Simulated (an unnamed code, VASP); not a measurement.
**One calculation of ScAl3N3, two programs**

Contents of INCAR:

```
SYSTEM = ScAl3N3
PREC = Accurate
ENCUT = 600
EDIFF = 1E-7
ISMEAR = 0
SIGMA = 0.1
LREAL = .FALSE.
LASPH = .TRUE.
NELM = 120
ALGO = Normal
ISIF = 3
LWAVE = .FALSE.
LCHARG = .FALSE.
GGA = PE
IBRION = 2
NSW = 100
EDIFFG = -0.01
GGA_COMPAT = .FALSE.
NELMIN = 4
```

File KPOINTS:

```
Automatic mesh
0
G
  8 8 8
  0 0 0
```

POSCAR

```
ScAl3N3
1.0
    3.1688544012     -3.2805026748      0.0000000000
    3.1688544012      3.2805026748      0.0000000000
   -3.1560250861      0.0000000000      4.3994521452
Sc Al N
1 3 3
Direct
    0.0358990340      0.0358990340      0.9694581658
    0.5177056713      0.5177056713      0.9556546297
    0.7744405039      0.2638210947      0.4504589621
    0.2638210947      0.7744405039      0.4504589621
    0.6242127363      0.1545402754      0.6921095523
    0.1545402754      0.6242127363      0.6921095523
    0.8831326644      0.8831326644      0.2176421057
```

Input for the unnamed code:

```yaml
crystal:
  lattice:
    - [3.1688544012, -3.2805026748, 0.0]
    - [3.1688544012, 3.2805026748, 0.0]
    - [-3.1560250861, 0.0, 4.3994521452]
  atoms:
    - { symbol: Sc, position: [0.035899034, 0.035899034, 0.9694581658] }
    - { symbol: Al, position: [0.5177056713, 0.5177056713, 0.9556546297] }
    - { symbol: Al, position: [0.7744405039, 0.2638210947, 0.4504589621] }
    - { symbol: Al, position: [0.2638210947, 0.7744405039, 0.4504589621] }
    - { symbol: "N", position: [0.6242127363, 0.1545402754, 0.6921095523] }
    - { symbol: "N", position: [0.1545402754, 0.6242127363, 0.6921095523] }
    - { symbol: "N", position: [0.8831326644, 0.8831326644, 0.2176421057] }
basis:
  ecutwfc: 420
kpoints:
  mp_grid: { grid: [8, 8, 8] }
hamiltonian:
  xc: pbe
scf:
  occupations: { method: gaussian, width: 0.1 }
output:
  forces: true
  stress: true
  eigenvalues: true
  write_density: true
  write_potential: true
  elf: true
  volumetric_format: npy
relax:
  adjacent_minimum: "off"
  f_tol: 0.01
  max_steps: 80
  cell: { stress_tol: 0.05 }
```

Change from the starting cell: species swapped into the Zn3SbN3 type (Cm, No. 8).

Alike in both runs: task relaxation of cell and atoms; functional PBE; k mesh 8 × 8 × 8; occupations gaussian, width 0.1 eV; no spin polarisation.

|  | VASP | unnamed code |
| --- | --- | --- |
| version | VASP 6.6.1 | unnamed code |
| potentials or method | VASP PAW PBE potentials, release 64 (Sc_sv, Al, N) | scalar-relativistic, plane waves, PAW |
| plane-wave cutoff (eV) | 600 | 420 |
| valence electrons in the cell | 35 | 35 |

```tsv
	VASP	unnamed code	unnamed code less VASP
gap on the k mesh at the Fermi level, each at its own relaxed structure (eV)	none	none	-
relaxed volume (Å³/atom)	13.07	13.08	+0.007
relaxed length of the cell vector where the two differ most in proportion (Å)	5.434	5.439	+0.0051
```

A gap of «none» marks a metal or a gap that the smearing closes.

How long it took:

|  | unnamed code | VASP |
| --- | --- | --- |
| wall time | 236 s | not given |
| run on | 1 thread | 1 core |
| processor | Arm Neoverse V1 | Intel Xeon Platinum 8259CL (Skylake/Cascade Lake) |
| launch command | `dft run input.yaml --threads 1 --pin off --max-ram 2560MiB --backend cpu --events-out ev --progress --plain --runs-dir out` | `mpirun -np 1 vasp_std > vasp.out` |

Each run was timed once on a shared host, so it is rough. The unnamed code's time covers its whole relaxation, of 6 steps. The unnamed code was a development build. These times show the scale of the cost.
